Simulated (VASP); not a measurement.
## Y2Sn5: single point with PBE

The system is Y2Sn5.

```
CELL_PARAMETERS angstrom
4.66530 0.00000 0.00000
0.00000 4.66530 0.00000
0.00000 0.00000 9.33059
ATOMIC_POSITIONS crystal
Sn 0.01494 0.50004 0.24832
Sn 0.51993 0.00011 0.25273
Sn 0.49775 0.50000 0.99669
Sn 0.73449 0.50001 0.63332
Sn 0.45168 0.00002 0.75235
Y 0.98800 0.00001 0.00223
Y 0.04817 0.00001 0.48410
```

```
Program             : VASP 6.6.1
Task                : single point
Functional          : PBE
Potentials or basis : VASP PAW PBE potentials, release 64 (Sn_d, Y_sv)
Cutoff              : 400 eV
k mesh              : 3 × 3 × 2
Occupations         : methfessel-paxton, width 0.15 eV
Spin                : no spin polarisation
```

```
Pressure               : -0.2 GPa
Largest force          : 0.030 eV/Å
Band gap on the k mesh : zero (bands 46 and 47 overlap by 0.26 eV)
```

Forces on the atoms (eV/Å):
```
Sn   0.015  0.000  0.026
Sn  -0.004 -0.001 -0.023
Sn  -0.008  0.000 -0.021
Sn   0.000  0.000  0.010
Sn  -0.003  0.000  0.024
Y   -0.006  0.000 -0.002
Y    0.006  0.000 -0.015
```

Stress tensor (GPa, compression positive):
```
-0.62  0.00 -2.18
 0.00  0.20  0.00
-2.18  0.00 -0.29
```

Levels at points of the mesh, in eV from the Fermi level:
| k point | band 43 | band 44 | band 45 | band 46 | band 47 | band 48 | band 49 | band 50 |
| --- | --- | --- | --- | --- | --- | --- | --- | --- |
| (0.00, 0.00, 0.00) | -1.84 | -1.44 | -0.74 | 0.28 | 0.36 | 0.60 | 1.31 | 1.44 |
| (0.00, 0.00, 0.50) | -1.45 | -0.84 | -0.41 | -0.03 | 0.02 | 0.63 | 0.78 | 1.48 |

Run time: 62 s on 1 thread of Intel Xeon 8481C, on a shared host, peak memory 0.26 GiB.

Caveat: the k points lie up to 0.45 Å⁻¹ apart; spin-orbit coupling is left out, which moves the levels of the heavy elements.
